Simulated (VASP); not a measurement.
# HfN (R3m) in VASP: a series of runs

The runs below take HfN through single point, with LDA.

Everything below comes from runs of VASP 6.6.1. Logs are shortened: lines on timing, memory, paths and dates and some standing lists are left out, and cuts for length are marked.

## Step 1: The cell of the first run

The structure is trigonal, space group R3m (No. 160). Conventional cell: a = 3.472 Å, b = 3.472 Å, c = 8.504 Å, α = 90.00°, β = 90.00°, γ = 120.00°. Hf (site symmetry 3m) has 4 N at 1.83 to 2.24 Å within 2.4 Å. Within 2.4 Å of N (site symmetry 3m) lie 4 Hf at 1.83 to 2.24 Å.

## Step 2: Single point, LDA

The input, INCAR:

```
SYSTEM = HfN
PREC     = Accurate       ! precision mode
ENCUT    = 520            ! plane-wave cutoff, eV
EDIFF    = 1E-6           ! SCF threshold, eV
ISMEAR   = 0              ! smearing method
SIGMA    = 0.15           ! smearing width, eV
LREAL    = .False.        ! projectors in reciprocal space
LASPH    = .True.         ! aspherical terms in the spheres
NELM     = 100            ! most SCF steps
ALGO     = Normal         ! electronic algorithm
ISIF     = 2              ! what is computed and relaxed
LWAVE    = .False.        ! write WAVECAR
LCHARG   = .True.         ! write CHGCAR
GGA      = CA             ! functional
LELF     = .True.         ! ELF
LVHAR    = .True.       
NBANDS   = 14             ! bands
```

The input, KPOINTS:

```
Automatic mesh
0
Gamma
  16 16 16
  0 0 0
```

The input, POSCAR:

```
HfN
1.0
    0.0000000000      2.4548220000      2.4548220000
    2.4548220000      0.0000000000      2.4548220000
    2.4548220000      2.4548220000      0.0000000000
Hf N
1 1
Direct
    0.0000000000      0.0000000000      0.0000000000
    0.6441643748      0.7852785417      0.7852785417
```

Potentials or basis: VASP PAW LDA potentials, release 64 (Hf_pv, N).

Run with:

```sh
> cat potpaw_LDA.64/Hf_pv/POTCAR potpaw_LDA.64/N/POTCAR > POTCAR
> mpirun -np 1 vasp_std > vasp.out
```

OUTCAR:

```text
SYSTEM = HfN
   PREC = Accurate
   ENCUT = 520
   EDIFF = 1E-6
   ISMEAR = 0
   LREAL = .False.
   LASPH = .True.
   NELM = 100
   ISIF = 2
   GGA = CA

 ion  position               nearest neighbor table
   1  0.000  0.000  0.000-   2 1.83   2 2.24   2 2.24   2 2.24
   2  0.644  0.785  0.785-   1 1.83   1 2.24   1 2.24   1 2.24

  LATTYP: Found a face centered cubic cell.
 ALAT       =     4.9096440000

  Lattice vectors:

 A1 = (   0.0000000000,   2.4548220000,   2.4548220000)
 A2 = (   2.4548220000,   0.0000000000,   2.4548220000)
 A3 = (   2.4548220000,   2.4548220000,   0.0000000000)

Analysis of symmetry for initial positions (statically):
=====================================================================
 Subroutine PRICEL returns:
 Original cell was already a primitive cell.

 Routine SETGRP: Setting up the symmetry group for a
 face centered cubic supercell.

 Subroutine GETGRP returns: Found  6 space group operations
 (whereof  6 operations were pure point group operations)
 out of a pool of 48 trial point group operations.

The static configuration has the point symmetry C_3v.

Analysis of symmetry for dynamics (positions and initial velocities):
=====================================================================
 Subroutine PRICEL returns:
 Original cell was already a primitive cell.

 Routine SETGRP: Setting up the symmetry group for a
 face centered cubic supercell.

 Subroutine GETGRP returns: Found  6 space group operations
 (whereof  6 operations were pure point group operations)
 out of a pool of 48 trial point group operations.

The dynamic configuration has the point symmetry C_3v.

 Subroutine INISYM returns: Found  6 space group operations
 (whereof  6 operations are pure point group operations),
 and found     1 'primitive' translations

----------------------------------------------------------------------------------------

                                     Primitive cell

  volume of cell :      29.5863

  direct lattice vectors                    reciprocal lattice vectors
     0.000000000  2.454822000  2.454822000    -0.203680756  0.203680756  0.203680756
     2.454822000  0.000000000  2.454822000     0.203680756 -0.203680756  0.203680756
     2.454822000  2.454822000  0.000000000     0.203680756  0.203680756 -0.203680756

  length of vectors
     3.471642566  3.471642566  3.471642566     0.352785417  0.352785417  0.352785417

  position of ions in fractional coordinates (direct lattice)
     0.000000000  0.000000000  0.000000000
     0.644164375  0.785278542  0.785278542

  ion indices of the primitive-cell ions
   primitive index   ion index
[... 82 lines left out ...]
   POTIM  = 0.5000    time-step for ionic-motion
   TEBEG  =    0.0;   TEEND  =   0.0 temperature during run
   PSTRESS=    0.0 pullay stress
   NELECT =      15.0000    total number of electrons
   NUPDOWN=      -1.0000    fix difference up-down
   EMIN   =  10.00;   EMAX   =-10.00  energy-range for DOS
   EFERMI =   0.00;   METHOD = LEGACY
   ISMEAR =     0;   SIGMA  =   0.15  broadening in eV -4-tet -1-fermi 0-gaus
   EFERMI_NEDOS =   21; number of points for ismear=-14 and -15
   IALGO  =     38    algorithm
   IMIX   =      4    mixing-type and parameters
     AMIX     =   0.40;   BMIX     =  1.00
     AMIX_MAG =   1.60;   BMIX_MAG =  1.00
  volume/ion in A,a.u.               =      14.79        99.83
  Fermi-wavevector in a.u.,A,eV,Ry     =   1.305395  2.466839 23.185087  1.704056
  Thomas-Fermi vector in A             =   2.436267
   LORBIT       =      0    0 simple, 1 ext, 2 COOP (PROOUT), +10 PAW based schemes
   GGA     = CA    functional components
   LHFCALC =     F    Hartree Fock is set to
   AEXX    =    0.0000 exact exchange contribution
   IVDW    =     0    specifies the selected vdW correction
   LEPSILON=     F    determine dielectric tensor
   LRPA    =     F    only Hartree local field effects (RPA)
 non-spin polarized calculation
 Gauss-broadening in eV      SIGMA  =   0.15
  energy-cutoff  :      520.00
  volume of cell :       29.59
 maximum number of plane-waves:       821
 NGX is ok and might be reduce to    28

 number of electron      15.0000001 magnetization

 Free energy of the ion-electron system (eV)
  ---------------------------------------------------
  ext. energy  EPLUGINS =         0.00000000
  ---------------------------------------------------
  free energy    TOTEN  =       -22.28411263 eV

  energy without entropy =      -22.27565080  energy(sigma->0) =      -22.27988172

 E-fermi :   5.4305     XC(G=0): -11.4822

 val. band max:        5.4217979738   @ k =   0.1250   0.0625   0.0000
 cond. band min:       5.4343592164   @ k =   0.3125   0.1250  -0.4375
 fundamental gap:      0.0125612426
 Fermi energy:         5.4305380237

 k-point     1 :       0.0000    0.0000    0.0000
  band No.  band energies     occupation
      1     -25.5043      2.00000
      2     -25.2805      2.00000
      3     -25.2805      2.00000
      4     -10.3114      2.00000
      5      -0.1363      2.00000
      6       0.2430      2.00000
      7       0.2430      2.00000
      8       4.8369      2.00000
      9       7.5498      0.00000
     10       7.5498      0.00000
     11      11.6352      0.00000
     12      11.6352      0.00000
     13      14.4179      0.00000
     14      17.1111      0.00000
[... 377 lines left out ...]
      1     -25.5355      2.00000
      2     -25.3911      2.00000
      3     -25.3036      2.00000
      4     -10.0002      2.00000
      5      -0.3456      2.00000
      6       0.1552      2.00000
      7       0.3102      2.00000
      8       5.8671      0.00004
      9       7.3775      0.00000
     10       7.8200      0.00000
     11      11.2785      0.00000
     12      12.1011      0.00000
     13      14.1893      0.00000
     14      16.4189      0.00000

 [... further k-points ...]
[... 5 lines left out ...]
  --------------------------------------------------------------------------------------
  -------------------------------------------------------------------------------------
  Total        0.4731468      0.4731468      0.4731468     -2.9919138      2.9919138     -2.9919138
  in kB       25.6222047     25.6222047     25.6222047   -162.0203806    162.0203806   -162.0203806
  external PRESSURE =      25.6222047 kB  Pullay stress =       0.0000000 kB

 VOLUME and BASIS-vectors are now :
 -----------------------------------------------------------------------------
  energy-cutoff  :      520.00
  volume of cell :       29.59
      direct lattice vectors                 reciprocal lattice vectors
     0.000000000  2.454822000  2.454822000    -0.203680756  0.203680756  0.203680756
     2.454822000  0.000000000  2.454822000     0.203680756 -0.203680756  0.203680756
     2.454822000  2.454822000  0.000000000     0.203680756  0.203680756 -0.203680756

 POSITION                                       TOTAL-FORCE (eV/Angst)
 -----------------------------------------------------------------------------------
      0.00000      0.00000      0.00000         3.488754     -3.488754     -3.488754
      3.85544      3.50903      3.50903        -3.488754      3.488754      3.488754
 -----------------------------------------------------------------------------------
    total drift:                               -0.000041      0.000041      0.000041

  FREE ENERGIE OF THE ION-ELECTRON SYSTEM (eV)
  ---------------------------------------------------
  free  energy   TOTEN  =       -22.2841126316 eV

  energy  without entropy=      -22.2756508002  energy(sigma->0) =      -22.27988172
```

OSZICAR:

```text
N       E                     dE             d eps       ncg     rms          rms(c)
DAV:   1     0.405421676495E+02    0.40542E+02   -0.77027E+03 11676   0.973E+02
DAV:   2    -0.238161784307E+02   -0.64358E+02   -0.60146E+02 15732   0.226E+02
DAV:   3    -0.261707841287E+02   -0.23546E+01   -0.23439E+01 13626   0.354E+01
DAV:   4    -0.261833867410E+02   -0.12603E-01   -0.12601E-01 13812   0.312E+00
DAV:   5    -0.261835258179E+02   -0.13908E-03   -0.13907E-03 13748   0.286E-01    0.641E+01
DAV:   6    -0.225302269153E+02    0.36533E+01   -0.14206E+01 11742   0.267E+01    0.431E+01
DAV:   7    -0.223338208218E+02    0.19641E+00   -0.90578E-01 12198   0.726E+00    0.261E+01
DAV:   8    -0.222896267138E+02    0.44194E-01   -0.12690E-01 14940   0.311E+00    0.555E+00
DAV:   9    -0.222843152622E+02    0.53115E-02   -0.15657E-02 12726   0.101E+00    0.170E+00
DAV:  10    -0.222842041951E+02    0.11107E-03   -0.16189E-03 14814   0.356E-01    0.477E-01
DAV:  11    -0.222841115495E+02    0.92646E-04   -0.29936E-04 13488   0.152E-01    0.585E-02
DAV:  12    -0.222841126220E+02   -0.10725E-05   -0.13992E-05 15408   0.301E-02    0.268E-02
DAV:  13    -0.222841126316E+02   -0.95706E-08   -0.12983E-07  7938   0.337E-03
   1 F= -.22284113E+02 E0= -.22279882E+02  d E =-.846183E-02
```

It took 2.6 min on 1 thread of Intel Xeon Platinum 8259CL at 2.50GHz (Skylake/Cascade Lake), shared host; peak memory 0.29 GiB.

What came out:

```yaml
Free_energy: -22.2841 eV
Pressure: 2.6 GPa
Largest_force: 6.043 eV/Å
Band_gap_on_the_k_mesh: zero (an odd number of electrons rules out a gap without spin polarisation)
```

Forces in eV/Å, atoms in the order of the input:
```
Hf   3.489 -3.489 -3.489
N   -3.489  3.489  3.489
```

Stress tensor (GPa, compression positive):
```
  2.56 -16.20 -16.20
-16.20   2.56  16.20
-16.20  16.20   2.56
```

Levels at points of the mesh, in eV from the Fermi level:
```
           k point  band 5  band 6  band 7  band 8  band 9  band 10
(0.00, 0.00, 0.00)   -5.57   -5.19   -5.19   -0.59    2.12     2.12
(0.50, 0.00, 0.00)   -5.27   -4.02   -4.02   -0.50    2.67     2.67
(0.00, 0.50, 0.00)   -5.62   -5.32   -4.56    1.48    2.60     3.66
(0.50, 0.50, 0.00)   -6.78   -3.78   -3.20   -1.21    2.83     3.91
```

Caveat: the cell differs from its parent crystal (all N atoms moved +0.300 Å, as atom 2 towards its neighbour atom 1 (Hf) at 2.126 Å); spin-orbit coupling is left out, which moves the levels of the heavy elements; an odd number of electrons without spin polarisation forces a metal; a magnetic or distorted state may lie lower.

## Step 3: Single point, LDA

The input, INCAR:

```
SYSTEM = HfN
PREC = Accurate
ENCUT = 520
EDIFF = 1E-6
ISMEAR = 0
SIGMA = 0.15
LREAL = .False.
LASPH = .True.
NELM = 60
ALGO = Normal
ISIF = 2
LWAVE = .False.
LCHARG = .False.
NBANDS = 14
```

KPOINTS is that of step 2.

POSCAR: that of step 2 with these lines changed.

```diff
@@ -9,2 +9,2 @@
     0.0000000000      0.0000000000      0.0000000000
-    0.6441643748      0.7852785417      0.7852785417
+    0.8293767189      0.7235410937      0.7235410937
```

Potentials or basis: VASP PAW LDA potentials, release 64 (Hf_pv, N).

Run with:

```sh
> cat potpaw_LDA.64/Hf_pv/POTCAR potpaw_LDA.64/N/POTCAR > POTCAR
> mpirun -np 1 vasp_std > vasp.out
```

Run time: 2.5 min. Hardware: 1 thread of Intel Xeon Platinum 8259CL at 2.50GHz (Skylake/Cascade Lake), shared host; peak memory 0.29 GiB.

It converged, with:

```yaml
Free_energy: -22.7939 eV
Pressure: -6.0 GPa
Largest_force: 1.746 eV/Å
Band_gap_on_the_k_mesh: zero (an odd number of electrons rules out a gap without spin polarisation)
```

Forces on the atoms (eV/Å):
```
Hf  -1.008  1.008  1.008
N    1.008 -1.008 -1.008
```

Stress tensor (GPa, compression positive):
```
-5.96  4.51  4.51
 4.51 -5.96 -4.51
 4.51 -4.51 -5.96
```

Levels at points of the mesh, in eV from the Fermi level:
```csv
k point,band 4,band 5,band 6,band 7,band 8,band 9,band 10,band 11
"(0.00, 0.00, 0.00)",-15.85,-5.56,-5.56,-4.84,-0.69,2.14,2.14,5.20
"(0.50, 0.00, 0.00)",-15.03,-5.51,-5.32,-5.32,2.52,2.92,2.92,4.53
"(0.00, 0.50, 0.00)",-14.57,-5.64,-4.82,-4.27,1.24,1.74,3.26,3.84
"(0.50, 0.50, 0.00)",-14.29,-6.79,-3.61,-3.57,-0.90,2.28,3.95,4.59
```

Caveat: the cell differs from its parent crystal (all N atoms moved -0.225 Å, as atom 2 towards its neighbour atom 1 (Hf) at 2.126 Å); the cell stands under tension; spin-orbit coupling is left out, which moves the levels of the heavy elements; an odd number of electrons without spin polarisation forces a metal; a magnetic or distorted state may lie lower.

## Step 4: Single point, LDA

The input, INCAR:

```
PREC = Accurate
ENCUT = 520
EDIFF = 1E-6
ISMEAR = 0
SIGMA = 0.15
LREAL = F
LASPH = T
NELM = 100
ALGO = Normal
ISIF = 2
LWAVE = F
LCHARG = T
LELF = T
LVHAR = T
NBANDS = 14
```

The input, KPOINTS:

```
Automatic mesh
0
Gamma
  16 16 16
```

POSCAR: that of step 3 with these lines changed.

```diff
@@ -9,2 +9,2 @@
     0.0000000000      0.0000000000      0.0000000000
-    0.8293767189      0.7235410937      0.7235410937
+    0.6573938279      0.7808687240      0.7808687240
```

Run with:

```sh
> cat potpaw_LDA.64/Hf_pv/POTCAR potpaw_LDA.64/N/POTCAR > POTCAR
> mpirun -np 1 vasp_std > vasp.out
```

Wall time 2.4 min (1 thread of Intel Xeon Platinum 8259CL at 2.50GHz (Skylake/Cascade Lake), shared host); peak memory 0.29 GiB.

Results (log left out):

```
Free energy            : -22.4871 eV
Pressure               : -0.7 GPa
Largest force          : 4.817 eV/Å
Band gap on the k mesh : zero (an odd number of electrons rules out a gap without spin polarisation)
```

Forces in eV/Å, atoms in the order of the input:
```
Hf   2.781 -2.781 -2.781
N   -2.781  2.781  2.781
```

Stress tensor (GPa, compression positive):
```
 -0.72 -12.87 -12.87
-12.87  -0.72  12.87
-12.87  12.87  -0.72
```

Levels at points of the mesh, in eV from the Fermi level:
| k point | band 3 | band 4 | band 5 | band 6 | band 7 | band 8 | band 9 | band 10 | band 11 | band 12 |
| --- | --- | --- | --- | --- | --- | --- | --- | --- | --- | --- |
| (0.00, 0.00, 0.00) | -30.76 | -15.78 | -5.59 | -5.21 | -5.21 | -0.60 | 2.12 | 2.12 | 6.16 | 6.16 |
| (0.50, 0.00, 0.00) | -30.83 | -14.15 | -5.36 | -4.12 | -4.12 | -0.23 | 2.67 | 2.67 | 3.82 | 3.82 |
| (0.00, 0.50, 0.00) | -30.81 | -14.73 | -5.63 | -5.27 | -4.61 | 1.61 | 2.43 | 3.56 | 4.24 | 6.05 |
| (0.50, 0.50, 0.00) | -30.93 | -14.18 | -6.80 | -3.76 | -3.25 | -1.18 | 2.66 | 3.91 | 4.48 | 5.07 |

Caveat: the cell differs from its parent crystal (all N atoms moved +0.263 Å, as atom 2 towards its neighbour atom 1 (Hf) at 2.126 Å); spin-orbit coupling is left out, which moves the levels of the heavy elements; an odd number of electrons without spin polarisation forces a metal; a magnetic or distorted state may lie lower.

## Step 5: The runs side by side

| cell | gap on the mesh (eV) | pressure (GPa) | largest force (eV/Å) |
| --- | --- | --- | --- |
| as given, atomic positions A | none | 2.6 | 6.04 |
| as given, atomic positions B | none | -6.0 | 1.75 |
| as given, atomic positions C | none | -0.7 | 4.82 |

Alike in all rows: task single point; level LDA; potentials or basis VASP PAW LDA potentials, release 64 (Hf_pv, N); no spin polarisation; k mesh 16 × 16 × 16; cutoff (eV) 520; smearing gaussian 0.15 eV.

Caveats: spin-orbit coupling is left out, which moves the levels of the heavy elements; an odd number of electrons without spin polarisation forces a metal; a magnetic or distorted state may lie lower; the cell stands under tension (at least some runs).

Absolute energies hang on the potentials; compare differences alone.

The gap in the log of VASP goes by the Fermi energy; the results here count the filled bands.